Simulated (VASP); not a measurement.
# Ca in VASP: notebook

Aim: see how the results for Ca move with the level of theory and the settings. Levels: PBEsol, PBE. Tasks: single point.

All numbers are computed with VASP 6.6.1; they aren't measurements. Logs are shortened: lines on timing, memory, paths and dates and some standing lists are left out, and cuts for length are marked.

## (1) The cell of the first run

The cell holds a slab with vacuum, 7 atoms: a = 3.857 Å, b = 3.857 Å, c = 38.897 Å, α = 90.00°, β = 90.00°, γ = 60.00°.

## (2) Single point, PBEsol

Contents of INCAR:

```
PREC = Accurate ; ENCUT = 520
EDIFF = 1E-6 ; ISMEAR = 1
SIGMA = 0.1 ; LREAL = F
LASPH = T ; NELM = 60
ALGO = Normal ; ISIF = 2
LWAVE = F ; LCHARG = F
LDIPOL = T ; IDIPOL = 3
DIPOL = 0.5 0.5 0.500 ; GGA = PS
NBANDS = 44
```

Contents of KPOINTS:

```
regular mesh
0
Gamma
  12 12 1
```

Contents of POSCAR:

```
Ca
1.0
    3.8572781391     -0.0000000003      0.0000000000
    1.9286390698      3.3405008578      0.0000000000
    0.0000000000      0.0000000000     38.8967264750
Ca
7
Direct
    0.0000000000      0.0000000000      0.2597739867
    0.3333333333      0.3333333333      0.3384040016
    0.6666666667      0.6666666667      0.4191201593
    0.0000000000      0.0000000000      0.5000000333
    0.3333333333      0.3333333333      0.5808797480
    0.6666666667      0.6666666667      0.6615960007
    0.0000000000      0.0000000000      0.7402260704
```

Potentials or basis: VASP PAW PBE potentials, release 64 (Ca_sv).

The run is started by

```sh
$ cat potpaw_PBE.64/Ca_sv/POTCAR > POTCAR
$ mpirun -np 1 vasp_std > vasp.out
```

OUTCAR:

```text
PREC = Accurate
   ENCUT = 520
   EDIFF = 1E-6
   ISMEAR = 1
   LREAL = F
   LASPH = T
   NELM = 60
   ISIF = 2
   GGA = PS

 ion  position               nearest neighbor table
   1  0.000  0.000  0.260-
   2  0.333  0.333  0.338-
   3  0.667  0.667  0.419-
   4  0.000  0.000  0.500-
   5  0.333  0.333  0.581-
   6  0.667  0.667  0.662-
   7  0.000  0.000  0.740-

  LATTYP: Found a hexagonal cell.
 ALAT       =     3.8572781391
 C/A-ratio  =    10.0839828169

  Lattice vectors:

 A1 = (  -1.9286390698,  -3.3405008578,   0.0000000000)
 A2 = (   3.8572781391,  -0.0000000003,   0.0000000000)
 A3 = (   0.0000000000,   0.0000000000,  38.8967264750)

Analysis of symmetry for initial positions (statically):
=====================================================================
 Subroutine PRICEL returns:
 Original cell was already a primitive cell.

 Routine SETGRP: Setting up the symmetry group for a
 hexagonal supercell.

 Subroutine GETGRP returns: Found 12 space group operations
 (whereof 12 operations were pure point group operations)
 out of a pool of 24 trial point group operations.

The static configuration has the point symmetry D_3d.

Analysis of symmetry for dynamics (positions and initial velocities):
=====================================================================
 Subroutine PRICEL returns:
 Original cell was already a primitive cell.

 Routine SETGRP: Setting up the symmetry group for a
 hexagonal supercell.

 Subroutine GETGRP returns: Found 12 space group operations
 (whereof 12 operations were pure point group operations)
 out of a pool of 24 trial point group operations.

The dynamic configuration has the point symmetry D_3d.

 Subroutine INISYM returns: Found 12 space group operations
 (whereof 12 operations are pure point group operations),
 and found     1 'primitive' translations

----------------------------------------------------------------------------------------

                                     Primitive cell

  volume of cell :     501.1937

  direct lattice vectors                    reciprocal lattice vectors
     3.857278139 -0.000000000  0.000000000     0.259250167 -0.149678153  0.000000000
     1.928639070  3.340500858  0.000000000     0.000000000  0.299356307  0.000000000
     0.000000000  0.000000000 38.896726475     0.000000000  0.000000000  0.025709104

  length of vectors
     3.857278139  3.857278139 38.896726475     0.299356307  0.299356307  0.025709104

  position of ions in fractional coordinates (direct lattice)
     0.000000000  0.000000000  0.259773987
     0.333333333  0.333333333  0.338404002
     0.666666667  0.666666667  0.419120159
     0.000000000  0.000000000  0.500000033
     0.333333333  0.333333333  0.580879748
     0.666666667  0.666666667  0.661596001
     0.000000000  0.000000000  0.740226070

  ion indices of the primitive-cell ions
   primitive index   ion index
                 1           1
                 2           2
                 3           3
                 4           4
                 5           5
                 6           6
                 7           7

----------------------------------------------------------------------------------------

 KPOINTS: regular mesh

Automatic generation of k-mesh.
 Grid dimensions read from file:
 generate k-points for:   12   12    1

 Generating k-lattice:

  Cartesian coordinates                     Fractional coordinates (reciprocal lattice)
     0.021604181 -0.012473179  0.000000000     0.083333333 -0.000000000  0.000000000
     0.000000000  0.024946359  0.000000000    -0.000000000  0.083333333  0.000000000
     0.000000000  0.000000000  0.025709104     0.000000000  0.000000000  1.000000000

  Length of vectors
     0.024946359  0.024946359  0.025709104

  Shift w.r.t. Gamma in fractional coordinates (k-lattice)
     0.000000000  0.000000000  0.000000000

 Subroutine IBZKPT returns following result:
 ===========================================

 Found     19 irreducible k-points:

 Following reciprocal coordinates:
            Coordinates               Weight
  0.000000  0.000000  0.000000      1.000000
  0.083333  0.000000  0.000000      6.000000
  0.166667  0.000000  0.000000      6.000000
  0.250000  0.000000  0.000000      6.000000
  0.333333  0.000000  0.000000      6.000000
  0.416667  0.000000  0.000000      6.000000
[... 11 lines left out ...]
 -0.416667  0.250000  0.000000     12.000000
 -0.333333  0.333333  0.000000      2.000000
   k-points           NKPTS =     19   k-points in BZ     NKDIM =     19   number of bands    NBANDS=     44
   number of dos      NEDOS =    301   number of ions     NIONS =      7
   total plane-waves  NPLWV = 264600
   dimension x,y,z NGX =    30 NGY =   30 NGZ =  294
   dimension x,y,z NGXF=    60 NGYF=   60 NGZF=  588
   ions per type =               7
   NGX,Y,Z   is equivalent  to a cutoff of  12.93, 12.93, 12.57 a.u.
   NGXF,Y,Z  is equivalent  to a cutoff of  25.86, 25.86, 25.13 a.u.
 SYSTEM =  unknown system
   PREC   = accura    normal or accurate (medium, high low for compatibility)
   ISTART =      0    job   : 0-new  1-cont  2-samecut
   ICHARG =      2    charge: 1-file 2-atom 10-const
   ISPIN  =      1    spin polarized calculation?
   LNONCOLLINEAR =      F non collinear calculations
   LSORBIT =      F    spin-orbit coupling
   LASPH  =      T    aspherical Exc in radial PAW
   ENCUT  =  520.0 eV  38.22 Ry    6.18 a.u.   7.17  7.17 72.32*2*pi/ulx,y,z
   NELM   =     60;   NELMIN=  2; NELMDL= -5     # of ELM steps
   EDIFF  = 0.1E-05   stopping-criterion for ELM
   LREAL  =      F    real-space projection
   EDIFFG = 0.1E-04   stopping-criterion for IOM
   NSW    =      0    number of steps for IOM
   IBRION =     -1    ionic relax: 0-MD 1-quasi-New 2-CG
   NFREE  =      0    steps in history (QN), initial steepest desc. (CG)
   ISIF   =      2    stress and relaxation
   ISYM   =      2    0-nonsym 1-usesym 2-fastsym
   POTIM  = 0.5000    time-step for ionic-motion
   TEBEG  =    0.0;   TEEND  =   0.0 temperature during run
   PSTRESS=    0.0 pullay stress
   NELECT =      70.0000    total number of electrons
   NUPDOWN=      -1.0000    fix difference up-down
   EMIN   =  10.00;   EMAX   =-10.00  energy-range for DOS
   EFERMI =   0.00;   METHOD = LEGACY
   ISMEAR =     1;   SIGMA  =   0.10  broadening in eV -4-tet -1-fermi 0-gaus
   EFERMI_NEDOS =   21; number of points for ismear=-14 and -15
   IALGO  =     38    algorithm
   IMIX   =      4    mixing-type and parameters
     AMIX     =   0.40;   BMIX     =  1.00
     AMIX_MAG =   1.60;   BMIX_MAG =  1.00
  volume/ion in A,a.u.               =      71.60       483.17
  Fermi-wavevector in a.u.,A,eV,Ry     =   0.849387  1.605109  9.816037  0.721458
  Thomas-Fermi vector in A             =   1.965200
   LORBIT       =      0    0 simple, 1 ext, 2 COOP (PROOUT), +10 PAW based schemes
   GGA     = PS    functional components
   LHFCALC =     F    Hartree Fock is set to
   AEXX    =    0.0000 exact exchange contribution
   IVDW    =     0    specifies the selected vdW correction
   LEPSILON=     F    determine dielectric tensor
   LRPA    =     F    only Hartree local field effects (RPA)
 non-spin polarized calculation
 Methfessel and Paxton  Order N= 1 SIGMA  =   0.10
  energy-cutoff  :      520.00
  volume of cell :      501.19
 maximum number of plane-waves:     13557
 NGX is ok and might be reduce to    30

 dipolmoment           0.000000      0.000000     -0.000000 electrons x Angstroem

 number of electron      70.0000001 magnetization

 dipolmoment           0.000000      0.000000      0.000000 electrons x Angstroem

 Free energy of the ion-electron system (eV)
  ---------------------------------------------------
  ext. energy  EPLUGINS =         0.00000000
  ---------------------------------------------------
  free energy    TOTEN  =       -14.09194451 eV

  energy without entropy =      -14.08812831  energy(sigma->0) =      -14.09067245

 E-fermi :  -0.0328     XC(G=0):  -4.9244

 val. band max:       -0.0401537990   @ k =   0.4167   0.0000   0.0000
 cond. band min:      -0.0180408228   @ k =   0.5000   0.1667   0.0000
 fundamental gap:      0.0221129762
 Fermi energy:        -0.0327590810

 k-point     1 :       0.0000    0.0000    0.0000
  band No.  band energies     occupation
      1     -42.2094      2.00000
      2     -42.2093      2.00000
      3     -41.7949      2.00000
      4     -41.7902      2.00000
      5     -41.7827      2.00000
      6     -41.7492      2.00000
[... 36 lines left out ...]
     43       2.1028      0.00000
     44       2.1052      0.00000

 k-point     2 :       0.0833    0.0000    0.0000
  band No.  band energies     occupation
      1     -42.2087      2.00000
      2     -42.2086      2.00000
      3     -41.7940      2.00000
      4     -41.7895      2.00000
      5     -41.7821      2.00000
      6     -41.7485      2.00000
[... 36 lines left out ...]
     43       1.9690      0.00000
     44       2.0157      0.00000

 k-point     3 :       0.1667    0.0000    0.0000
  band No.  band energies     occupation
      1     -42.2067      2.00000
      2     -42.2065      2.00000
      3     -41.7914      2.00000
      4     -41.7874      2.00000
      5     -41.7805      2.00000
      6     -41.7465      2.00000
[... 741 lines left out ...]
     43       0.7609     -0.00000
     44       0.8374     -0.00000

 k-point    19 :      -0.3333    0.3333    0.0000
  band No.  band energies     occupation
      1     -42.1970      2.00000
      2     -42.1969      2.00000
      3     -41.7773      2.00000
      4     -41.7772      2.00000
      5     -41.7748      2.00000
      6     -41.7372      2.00000
[... 36 lines left out ...]
     43       0.6573     -0.00000
     44       0.9084     -0.00000

------------------------ aborting loop because EDIFF is reached ----------------------------------------

 vacuum level on the upper side and lower side of the slab       (xc-potential included)        -0.186        -0.186

  FORCE on cell =-STRESS in cart. coord.  units (eV):
  Direction    XX          YY          ZZ          XY          YZ          ZX
  --------------------------------------------------------------------------------------
  -------------------------------------------------------------------------------------
  Total        0.2901459      0.2901459      0.0151094     -0.0000000      0.0000000      0.0000000
  in kB        0.9275160      0.9275160      0.0483007     -0.0000000      0.0000000      0.0000000
  external PRESSURE =       0.6344443 kB  Pullay stress =       0.0000000 kB

 VOLUME and BASIS-vectors are now :
 -----------------------------------------------------------------------------
  energy-cutoff  :      520.00
  volume of cell :      501.19
      direct lattice vectors                 reciprocal lattice vectors
     3.857278139 -0.000000000  0.000000000     0.259250167 -0.149678153  0.000000000
     1.928639070  3.340500858  0.000000000     0.000000000  0.299356307  0.000000000
     0.000000000  0.000000000 38.896726475     0.000000000  0.000000000  0.025709104

 POSITION                                       TOTAL-FORCE (eV/Angst)
 -----------------------------------------------------------------------------------
      0.00000      0.00000     10.10436         0.000000      0.000000     -0.010092
      1.92864      1.11350     13.16281         0.000000     -0.000000      0.008273
      3.85728      2.22700     16.30240        -0.000000     -0.000000      0.000930
      0.00000      0.00000     19.44836         0.000000      0.000000      0.000000
      1.92864      1.11350     22.59432         0.000000      0.000000     -0.000930
      3.85728      2.22700     25.73392        -0.000000      0.000000     -0.008273
      0.00000      0.00000     28.79237         0.000000      0.000000      0.010092
 -----------------------------------------------------------------------------------
    total drift:                                0.000000      0.000000     -0.000020

  FREE ENERGIE OF THE ION-ELECTRON SYSTEM (eV)
  ---------------------------------------------------
  free  energy   TOTEN  =       -14.0919445145 eV

  energy  without entropy=      -14.0881283149  energy(sigma->0) =      -14.09067245

 vacuum level on the upper side and lower side of the slab         2.742         2.743
```

Run time: 21 min. Hardware: 1 thread of AMD EPYC (Zen 3), shared host; peak memory 0.68 GiB.

Results:

```
Free energy            : -14.0919 eV
Largest force          : 0.010 eV/Å
Band gap on the k mesh : zero (bands 35 and 36 overlap by 0.36 eV)
```

Forces on the atoms (eV/Å):
```
Ca   0.000  0.000 -0.010
Ca   0.000  0.000  0.008
Ca   0.000  0.000  0.001
Ca   0.000  0.000  0.000
Ca   0.000  0.000 -0.001
Ca   0.000  0.000 -0.008
Ca   0.000  0.000  0.010
```

Caveat: the PAW data sets were made with another functional, which shifts forces and pressure a little.

## (3) Single point, PBEsol

Contents of INCAR:

```
PREC = Accurate
ENCUT = 520
EDIFF = 1E-7
ISMEAR = 1
SIGMA = 0.1
LREAL = F
LASPH = T
NELM = 60
ALGO = Normal
ISIF = 2
LWAVE = F
LCHARG = F
LDIPOL = T
IDIPOL = 3
DIPOL = 0.5 0.5 0.500
GGA = PS
NBANDS = 44
```

KPOINTS is that of step 2.

Contents of POSCAR:

```
Ca
1.0
    3.8572781390      0.0000000000      0.0000000000
    1.9286390700      3.3405008580      0.0000000000
    0.0000000000      0.0000000000     38.8967264750
Ca
7
Direct
    0.0000000000      0.0000000000      0.2570910435
    0.3333333333      0.3333333333      0.3380606957
    0.6666666667      0.6666666667      0.4190303478
    0.0000000000      0.0000000000      0.5000000000
    0.3333333333      0.3333333333      0.5809696522
    0.6666666667      0.6666666667      0.6619393043
    0.0000000000      0.0000000000      0.7429089565
```

Potentials or basis: VASP PAW PBE potentials, release 64 (Ca_sv).

The run is started by

```sh
$ cat potpaw_PBE.64/Ca_sv/POTCAR > POTCAR
$ mpirun -np 1 vasp_std > vasp.out
```

Run time: 23 min. Hardware: 1 thread of AMD EPYC (Zen 3), shared host; peak memory 0.72 GiB.

Results (log left out):

| Property | Result |
| --- | --- |
| Free energy | -14.0862 eV |
| Largest force | 0.071 eV/Å |
| Band gap on the k mesh | zero (bands 35 and 36 overlap by 0.41 eV) |

Forces on the atoms (eV/Å):
```
Ca   0.000  0.000  0.071
Ca   0.000  0.000 -0.070
Ca   0.000  0.000 -0.008
Ca   0.000  0.000  0.000
Ca   0.000  0.000  0.008
Ca   0.000  0.000  0.070
Ca   0.000  0.000 -0.071
```

Levels at points of the mesh, in eV from the Fermi level:
```tsv
k point	band 32	band 33	band 34	band 35	band 36	band 37	band 38	band 39
(0.00, 0.00, 0.00)	-3.08	-2.53	-1.92	-1.35	-0.12	0.13	0.51	0.87
(0.50, 0.00, 0.00)	-0.76	-0.66	-0.59	-0.53	-0.09	0.04	0.23	0.41
```

Caveat: the PAW data sets were made with another functional, which shifts forces and pressure a little.

## (4) Single point, PBEsol

Contents of INCAR:

```
SYSTEM = Ca
ALGO = Normal ; DIPOL = 0.5 0.5 0.500
EDIFF = 1E-7 ; ENCUT = 520
GGA = PS ; IDIPOL = 3
ISIF = 2 ; ISMEAR = 1
LASPH = .True. ; LCHARG = .False.
LDIPOL = .True. ; LREAL = .False.
LWAVE = .False. ; NBANDS = 44
NELM = 60 ; PREC = Accurate
SIGMA = 0.1
```

Contents of KPOINTS:

```
k-points
0
Gamma
  12 12 1
  0 0 0
```

POSCAR is that of step 3.

The run is started by

```sh
$ cat potpaw_PBE.64/Ca_sv/POTCAR > POTCAR
$ mpirun -np 1 vasp_std > vasp.out
```

Run time: 21 min. Hardware: 1 thread of Intel Xeon Platinum 8259CL at 2.50GHz (Skylake/Cascade Lake), shared host; peak memory 0.74 GiB.

It converged, with:

| Item | Value |
| --- | --- |
| Free energy | -14.0862 eV |
| Largest force | 0.071 eV/Å |
| Band gap on the k mesh | zero (bands 35 and 36 overlap by 0.41 eV) |

Forces on the atoms (eV/Å):
```
Ca   0.000  0.000  0.071
Ca   0.000  0.000 -0.070
Ca   0.000  0.000 -0.008
Ca   0.000  0.000  0.000
Ca   0.000  0.000  0.008
Ca   0.000  0.000  0.070
Ca   0.000  0.000 -0.071
```

Levels at points of the mesh, in eV from the Fermi level:
```
           k point  band 31  band 32  band 33  band 34  band 35  band 36  band 37  band 38  band 39  band 40
(0.00, 0.00, 0.00)    -3.53    -3.08    -2.53    -1.92    -1.35    -0.12     0.13     0.51     0.87     1.24
(0.50, 0.00, 0.00)    -0.88    -0.76    -0.66    -0.59    -0.53    -0.09     0.04     0.23     0.41     0.52
```

Caveat: the PAW data sets were made with another functional, which shifts forces and pressure a little.

## (5) Single point, PBE

This run uses another cell than the first one.

Contents of INCAR:

```
SYSTEM = Ca
PREC = Accurate
ENCUT = 520
EDIFF = 1E-6
ISMEAR = 1
SIGMA = 0.1
LREAL = .False.
LASPH = .True.
NELM = 60
ALGO = Normal
ISIF = 2
LWAVE = .False.
LCHARG = .False.
LDIPOL = .True.
IDIPOL = 3
DIPOL = 0.5 0.5 0.500
GGA = PE
NBANDS = 44
```

Contents of KPOINTS:

```
regular mesh
0
Gamma
  12 12 1
  0 0 0
```

Contents of POSCAR:

```
Ca
1.0
    3.9074528569     -0.0000000003      0.0000000000
    1.9537264287      3.3839534380      0.0000000000
    0.0000000000      0.0000000000     39.1425313880
Ca
7
Direct
    0.0000000000      0.0000000000      0.2578504086
    0.3333333333      0.3333333333      0.3371859147
    0.6666666667      0.6666666667      0.4185180435
    0.0000000000      0.0000000000      0.4999999248
    0.3333333333      0.3333333333      0.5814816316
    0.6666666667      0.6666666667      0.6628140907
    0.0000000000      0.0000000000      0.7421499862
```

The run is started by

```sh
$ cat potpaw_PBE.64/Ca_sv/POTCAR > POTCAR
$ mpirun -np 1 vasp_std > vasp.out
```

Wall time 17 min (1 thread of Intel Xeon Platinum 8259CL at 2.50GHz (Skylake/Cascade Lake), shared host); peak memory 0.71 GiB.

The run converged. Its results:

```yaml
Free_energy: -12.7293 eV
Largest_force: 0.008 eV/Å
Band_gap_on_the_k_mesh: zero (bands 35 and 36 overlap by 0.40 eV)
```

Forces on the atoms (eV/Å):
```
Ca   0.000  0.000 -0.008
Ca   0.000  0.000  0.006
Ca   0.000  0.000  0.000
Ca   0.000  0.000  0.000
Ca   0.000  0.000  0.000
Ca   0.000  0.000 -0.006
Ca   0.000  0.000  0.008
```

Levels at points of the mesh, in eV from the Fermi level:
| k point | band 33 | band 34 | band 35 | band 36 | band 37 | band 38 |
| --- | --- | --- | --- | --- | --- | --- |
| (0.00, 0.00, 0.00) | -2.48 | -1.87 | -1.30 | -0.11 | 0.17 | 0.52 |
| (0.50, 0.00, 0.00) | -0.66 | -0.59 | -0.51 | -0.12 | 0.03 | 0.23 |

## (6) Overview

```tsv
level	cell	gap on the mesh (eV)	largest force (eV/Å)
PBEsol	a = 3.857, b = 3.857, c = 38.897 Å, angles 90.0, 90.0, 60.0°, 7 atoms, atomic positions A	none	0.01
PBEsol	a = 3.857, b = 3.857, c = 38.897 Å, angles 90.0, 90.0, 60.0°, 7 atoms, atomic positions B	none	0.07
PBE	a = 3.907, b = 3.907, c = 39.143 Å, angles 90.0, 90.0, 60.0°, 7 atoms, atomic positions C	none	0.01
```

Alike in all rows: task single point; potentials or basis VASP PAW PBE potentials, release 64 (Ca_sv); no spin polarisation; k mesh 12 × 12 × 1; cutoff (eV) 520; smearing methfessel-paxton 0.1 eV.

Caveats: the PAW data sets were made with another functional, which shifts forces and pressure a little (at least some runs).

Absolute energies hang on the potentials; compare differences alone.

The gap in the log of VASP goes by the Fermi energy; the results here count the filled bands.